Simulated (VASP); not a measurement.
# Ir (Fm-3m) in VASP: settings compared, part 3 of 3

VASP 6.6.1. Earlier steps stand in the parts before.

**5. Single point, PBEsol-based global hybrid with 25 % exact exchange**

This run uses another cell than the first one, of 13.73 Å³/atom.

Input file POSCAR:

```
Ir
1.0
    0.0000000000      1.9004619586      1.9004619586
    1.9004619586      0.0000000000      1.9004619586
    1.9004619586      1.9004619586      0.0000000000
Ir
1
Direct
    0.0000000000      0.0000000000      0.0000000000
```

Input file INCAR.step1:

```
PREC = Accurate ; ENCUT = 520
EDIFF = 1E-5 ; ISMEAR = -1
SIGMA = 0.05 ; LREAL = F
LASPH = T ; NELM = 80
ALGO = Normal ; ISIF = 2
LWAVE = T ; LCHARG = F
GGA = PE ; NBANDS = 10
```

Input file INCAR.step2:

```
PREC = Accurate ; ENCUT = 520
EDIFF = 1E-7 ; ISMEAR = -1
SIGMA = 0.05 ; LREAL = F
LASPH = T ; NELM = 80
ALGO = Normal ; ISIF = 2
LWAVE = F ; LCHARG = F
GGA = PS ; LHFCALC = T
AEXX = 0.25 ; PRECFOCK = Normal
ISTART = 1 ; NBANDS = 10
```

Input file KPOINTS:

```
regular mesh
0
Gamma
  6 6 6
```

Potentials or basis: VASP PAW PBE potentials, release 64 (Ir).

On the command line:

```sh
> cat potpaw_PBE.64/Ir/POTCAR > POTCAR
> cp INCAR.step1 INCAR
> mpirun -np 1 vasp_std > vasp.out
> cp INCAR.step2 INCAR
> mpirun -np 1 vasp_std > vasp.out
```

OUTCAR:

```text
PREC = Accurate
   ENCUT = 520
   EDIFF = 1E-7
   ISMEAR = -1
   LREAL = F
   LASPH = T
   NELM = 80
   ISIF = 2
   GGA = PS
   LHFCALC = T
   AEXX = 0.25
   PRECFOCK = Normal
   ISTART = 1

 ion  position               nearest neighbor table
   1  0.000  0.000  0.000-

  LATTYP: Found a face centered cubic cell.
 ALAT       =     3.8009239172

  Lattice vectors:

 A1 = (   0.0000000000,   1.9004619586,   1.9004619586)
 A2 = (   1.9004619586,   0.0000000000,   1.9004619586)
 A3 = (   1.9004619586,   1.9004619586,   0.0000000000)

Analysis of symmetry for initial positions (statically):
=====================================================================
 Subroutine PRICEL returns:
 Original cell was already a primitive cell.

 Routine SETGRP: Setting up the symmetry group for a
 face centered cubic supercell.

 Subroutine GETGRP returns: Found 48 space group operations
 (whereof 48 operations were pure point group operations)
 out of a pool of 48 trial point group operations.

The static configuration has the point symmetry O_h .

Analysis of symmetry for dynamics (positions and initial velocities):
=====================================================================
 Subroutine PRICEL returns:
 Original cell was already a primitive cell.

 Routine SETGRP: Setting up the symmetry group for a
 face centered cubic supercell.

 Subroutine GETGRP returns: Found 48 space group operations
 (whereof 48 operations were pure point group operations)
 out of a pool of 48 trial point group operations.

The dynamic configuration has the point symmetry O_h .

 Subroutine INISYM returns: Found 48 space group operations
[... 111 lines left out ...]
   GGA     = PS    functional components
   LHFCALC =     T    Hartree Fock is set to
   PRECFOCK=normal    Normal, Fast or Accurate (Low or Medium for compatibility)
   ENCUT4O =  -1.0   cutoff for four orbital integrals eV
   NKREDX  =     1    reduce k-point grid by
   NKREDY  =     1    reduce k-point grid by
   NKREDZ  =     1    reduce k-point grid by
   AEXX    =    0.2500 exact exchange contribution
   HFSCREEN=    0.0000 screening length (either q_TF or 0.3 A-1)
   HFSCREENC=   0.0000 screening length for correlation (either q_TF or 0.3 A-1)
   ENCUTFOCK=  -1.0 apply spherical cutoff to Coloumb kernel
   IVDW    =     0    specifies the selected vdW correction
   LEPSILON=     F    determine dielectric tensor
   LRPA    =     F    only Hartree local field effects (RPA)
 non-spin polarized calculation
  energy-cutoff  :      520.00
  volume of cell :       13.73
 maximum number of plane-waves:       376
  NGX = 16; NGY = 16; NGZ = 16

 number of electron       9.0000001 magnetization

 Free energy of the ion-electron system (eV)
  ---------------------------------------------------
  ext. energy  EPLUGINS =         0.00000000
  ---------------------------------------------------
  free energy    TOTEN  =       -11.58568719 eV

  energy without entropy =      -11.57895976  energy(sigma->0) =      -11.58232347

 E-fermi :   9.7386     XC(G=0): -11.1653

 val. band max:        9.6813463279   @ k =   0.5000   0.3333   0.1667
 cond. band min:      10.4673369184   @ k =   0.3333   0.0000   0.0000
 fundamental gap:      0.7859905905
 Fermi energy:         9.7385595516

 k-point     1 :       0.0000    0.0000    0.0000
  band No.  band energies     occupation
      1      -2.6280      2.00000
      2       5.2909      2.00000
      3       5.2909      2.00000
      4       5.2909      2.00000
      5       8.2539      2.00000
      6       8.2539      2.00000
      7      26.2872      0.00000
      8      32.2828      0.00000
      9      32.2828      0.00000
     10      32.2828      0.00000
[... 183 lines left out ...]
 k-point    16 :      -0.3333    0.5000    0.1667
  band No.  band energies     occupation
      1       1.8653      2.00000
      2       2.6576      2.00000
      3       6.4152      2.00000
      4       8.6275      2.00000
      5      12.6887      0.00000
      6      18.6033      0.00000
      7      20.7303      0.00000
      8      22.7306      0.00000
      9      25.4885      0.00000
     10      37.6319      0.00000

------------------------ aborting loop because EDIFF is reached ----------------------------------------

  FORCE on cell =-STRESS in cart. coord.  units (eV):
  Direction    XX          YY          ZZ          XY          YZ          ZX
  --------------------------------------------------------------------------------------
  -------------------------------------------------------------------------------------
  Total        0.2444490      0.2444490      0.2444490     -0.0000000     -0.0000000      0.0000000
  in kB       28.5293143     28.5293143     28.5293143     -0.0000000     -0.0000000      0.0000000
  external PRESSURE =      28.5293143 kB  Pullay stress =       0.0000000 kB

 VOLUME and BASIS-vectors are now :
 -----------------------------------------------------------------------------
  energy-cutoff  :      520.00
  volume of cell :       13.73
      direct lattice vectors                 reciprocal lattice vectors
     0.000000000  1.900461959  1.900461959    -0.263093927  0.263093927  0.263093927
     1.900461959  0.000000000  1.900461959     0.263093927 -0.263093927  0.263093927
     1.900461959  1.900461959  0.000000000     0.263093927  0.263093927 -0.263093927

 POSITION                                       TOTAL-FORCE (eV/Angst)
 -----------------------------------------------------------------------------------
      0.00000      0.00000      0.00000        -0.000000      0.000000      0.000000
 -----------------------------------------------------------------------------------
    total drift:                                0.000000      0.000000     -0.000000

  FREE ENERGIE OF THE ION-ELECTRON SYSTEM (eV)
  ---------------------------------------------------
  free  energy   TOTEN  =       -11.5856871898 eV

  energy  without entropy=      -11.5789597590  energy(sigma->0) =      -11.58232347
```

Run time: 6.3 min. Hardware: 1 thread of Intel Xeon Platinum 8488C (Sapphire Rapids), shared host; peak memory 0.14 GiB.

What came out:

```
Free energy            : -11.5857 eV
Pressure               : 2.9 GPa
Band gap on the k mesh : zero (an odd number of electrons rules out a gap without spin polarisation)
```

Levels at points of the mesh, in eV from the Fermi level:
| k point | band 1 | band 2 | band 3 | band 4 | band 5 | band 6 | band 7 | band 8 | band 9 |
| --- | --- | --- | --- | --- | --- | --- | --- | --- | --- |
| (0.00, 0.00, 0.00) | -12.37 | -4.45 | -4.45 | -4.45 | -1.48 | -1.48 | 16.55 | 22.54 | 22.54 |
| (0.50, 0.00, 0.00) | -9.16 | -4.69 | -4.69 | -0.66 | 2.20 | 2.20 | 9.75 | 16.05 | 22.64 |
| (0.50, 0.50, 0.00) | -9.13 | -8.40 | 1.77 | 2.85 | 2.90 | 2.90 | 13.29 | 13.99 | 13.99 |

Caveat: the k points lie up to 0.48 Å⁻¹ apart, too coarse for converged energies and pressures of a metal; the PAW data sets were made with another functional, which shifts forces and pressure a little; spin-orbit coupling is left out, which moves the levels of the heavy elements.

**6. Overview**

| level | cell | share of exact exchange | gap on the mesh (eV) | pressure (GPa) |
| --- | --- | --- | --- | --- |
| HF | a = 2.705 Å, angles 60.0°, 1 atom | 1 | none | 15.6 |
| r2SCAN50 | a = 2.709 Å, angles 60.0°, 1 atom | 0.5 | none | -13.3 |
| PBEsol-based global hybrid with 25 % exact exchange | a = 2.688 Å, angles 60.0°, 1 atom | 0.25 | none | 2.9 |

Alike in all rows: task single point; potentials or basis VASP PAW PBE potentials, release 64 (Ir); no spin polarisation; k mesh 6 × 6 × 6; cutoff (eV) 520; smearing fermi-dirac 0.05 eV.

Caveats: all runs use coarse meshes; the PAW data sets were made with another functional, which shifts forces and pressure a little; spin-orbit coupling is left out, which moves the levels of the heavy elements.

Total energies depend on the potentials used, so only differences within one code and one set of settings carry meaning.

The gap in the log of VASP goes by the Fermi energy; the results here count the filled bands.